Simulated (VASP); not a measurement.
Wanted: the native input for a VASP 6.6.1 run.

| Item | Value |
| --- | --- |
| Task | single point |
| Functional | LDA |
| Potentials or basis | VASP PAW LDA potentials, release 64 (Hf_pv, Pb_d, O) |
| Cutoff | 600 eV |
| k mesh | 8 × 8 × 8 |
| Occupations | gaussian, width 0.01 eV |
| Spin | no spin polarisation |
| Dipole correction | no |
| Further INCAR settings | ALGO = Normal; EDIFF = 1e-06; NBANDS = 29 |

The structure of HfPbO3 lies in POSCAR:

```
HfPbO3
1.0
    4.1554810000      0.0000000000      0.0000000000
    0.0000000000      4.1554810000      0.0000000000
    0.0000000000      0.0000000000      4.1554810000
Hf Pb O
1 1 3
Direct
    0.5000000000      0.5000000000      0.5000000000
    0.0000000000      0.0000000000      0.0000000000
    0.0000000000      0.5000000000      0.5000000000
    0.5000000000      0.0000000000      0.5000000000
    0.5000000000      0.5000000000      0.0000000000
```

One way to write it, as run:

INCAR

```
  PREC = Accurate
  ENCUT = 600
  EDIFF = 1E-6
  ISMEAR = 0
  SIGMA = 0.01
  LREAL = F
  LASPH = T
  NELM = 120
  ALGO = Normal
  ISIF = 2
  LWAVE = F
  LCHARG = F
  GGA = CA
  NBANDS = 29
  GGA_COMPAT = F
```

KPOINTS

```
Automatic mesh
0
Gamma
  8 8 8
```

Potentials or basis: VASP PAW LDA potentials, release 64 (Hf_pv, Pb_d, O).

Command:

```bash
$ cat potpaw_LDA.64/Hf_pv/POTCAR potpaw_LDA.64/Pb_d/POTCAR potpaw_LDA.64/O/POTCAR > POTCAR
$ mpirun -np 1 vasp_std > vasp.out
```

Results of the run:

- Pressure: -10.1 GPa
- Band gap on the k mesh: 2.30 eV (least direct gap 2.36 eV)

Caveat: the cell stands under tension; spin-orbit coupling is left out, which moves the levels of the heavy elements.

Wall time 69 s on 1 thread of Intel Xeon 8481C, with other jobs on the host, peak memory 0.23 GiB.
